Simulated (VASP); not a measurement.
Runs of VASP 6.6.1 on Al. The structure is that of space group P6_3/mmc (No. 194), or close to it. The cells are those of the table. This isn't the form of Al at room conditions, which is fcc.

```csv
level,potentials or basis,cell,cutoff (eV),gap on the mesh (eV),pressure (GPa)
LDA,"VASP PAW LDA potentials, release 64 (Al)","a = 2.385, b = 2.385, c = 3.887 Å, angles 90.0, 90.0, 120.0°, 2 atoms",500,none,122.3
r2SCAN+D3(BJ),"VASP PAW PBE potentials, release 64 (Al)","a = 2.172, b = 2.172, c = 3.513 Å, angles 90.0, 90.0, 120.0°, 2 atoms",550,none,(a)
LDA,"VASP PAW LDA potentials, release 64 (Al)","a = 2.172, b = 2.172, c = 3.513 Å, angles 90.0, 90.0, 120.0°, 2 atoms",500,none,339.1
LDA,"VASP PAW LDA potentials, release 64 (Al)","a = 2.573, b = 2.573, c = 4.228 Å, angles 90.0, 90.0, 120.0°, 2 atoms",500,none,(b)
LDA,"VASP PAW LDA potentials, release 64 (Al)","a = 2.659, b = 2.659, c = 4.376 Å, angles 90.0, 90.0, 120.0°, 2 atoms",500,none,20.8
```

Alike in all rows: task single point; no spin polarisation; k mesh 15 × 15 × 8; smearing fermi-dirac 0.08 eV.

Fill in the values left out.

(a) 348.5; (b) 40.3.

Caveats: the cell stands under pressure; three body term missing (at least some runs); the PAW data sets were made with another functional, which shifts forces and pressure a little (at least some runs).

A gap of «none» marks levels without a gap at the run's occupations.

Wall-clock times with 2 atoms in the input: LDA single point (4 runs), 8.5 to 18 s each; r2SCAN+D3(BJ) single point, 61 s. They ran on one MPI rank of Intel Xeon (Emerald Rapids) or Intel Xeon 8481C. Launch command: `mpirun -np 1 vasp_std > vasp.out`. Each time covers all that its run computed. The hosts were shared with other jobs.
